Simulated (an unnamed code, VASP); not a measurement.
Rb in VASP and in the unnamed code

INCAR

```
SYSTEM = Rb
PREC = Accurate
ENCUT = 600
EDIFF = 1E-7
ISMEAR = -1
SIGMA = 0.1
LREAL = .False.
LASPH = .True.
NELM = 60
ALGO = Normal
ISIF = 3
LWAVE = .False.
LCHARG = .False.
GGA = PE
IBRION = 2
NSW = 80
EDIFFG = -0.01
```

The input KPOINTS:

```
Automatic mesh
0
Gamma
  6 6 6
  0 0 0
```

The input POSCAR:

```
Rb
1.0
    0.0000000000      4.8991917204      4.8991917204
    4.8991917204      0.0000000000      4.8991917204
    4.8991917204      4.8991917204      0.0000000000
Rb
2
Direct
    0.1250000000      0.1250000000      0.1250000000
    0.8750000000      0.8750000000      0.8750000000
```

Input for the unnamed code:

```yaml
crystal:
  lattice:
    - [0.0, 4.8991917204, 4.8991917204]
    - [4.8991917204, 0.0, 4.8991917204]
    - [4.8991917204, 4.8991917204, 0.0]
  atoms:
    - { symbol: Rb, position: [0.125, 0.125, 0.125] }
    - { symbol: Rb, position: [0.875, 0.875, 0.875] }
hamiltonian:
  xc: pbe
  pseudopotentials:
    kind: paw
    paw:
      Rb: "pseudopotentials/Rb.paw"
basis:
  ecutwfc: 420
  fft_grid_basis: typed
kpoints:
  mp_grid: { grid: [6, 6, 6], shift: [0, 0, 0] }
magnetization:
  spin_polarized: false
scf:
  occupations: { method: fermi_dirac, width: 0.1 }
relax:
  max_steps: 60
  f_tol: 0.01
  cell: {}
```

Alike in both runs: task relaxation of cell and atoms; functional PBE; k mesh 6 × 6 × 6; occupations fermi-dirac, width 0.1 eV; no spin polarisation.

```csv
,VASP,unnamed code
version,VASP 6.6.1,unnamed code
potentials or method,"VASP PAW PBE potentials, release 64 (Rb_sv), cutoff 600 eV","plane waves (420 eV) with PAW, scalar-relativistic"
valence electrons in the cell,18,18
```

```csv
,VASP,unnamed code,unnamed code less VASP
relaxed volume (Å³/atom),141.71,140.44,-1.263
relaxed cell length with the largest relative difference (Å),7.373,7.351,-0.0220
```

Noted on VASP's run: the volume moved by over 15 %.

Cost of the runs:

|  | VASP | unnamed code |
| --- | --- | --- |
| wall time | not given | 20 s |
| run on | 1 core | 1 thread |
| processor | AMD EPYC 9R45 (Zen 5) | Intel Xeon Platinum 8259CL (Skylake/Cascade Lake) |
| launch command | `mpirun -np 1 vasp_std > vasp.out` | `dft run input.yaml --threads 1 --pin off --max-ram 3584MiB --backend cpu --events-out ev --progress --plain --runs-dir out` |

Each time is that of a single run on a shared host, so it is rough. The unnamed code's time covers its whole relaxation, of 5 steps. The unnamed code was a development build.
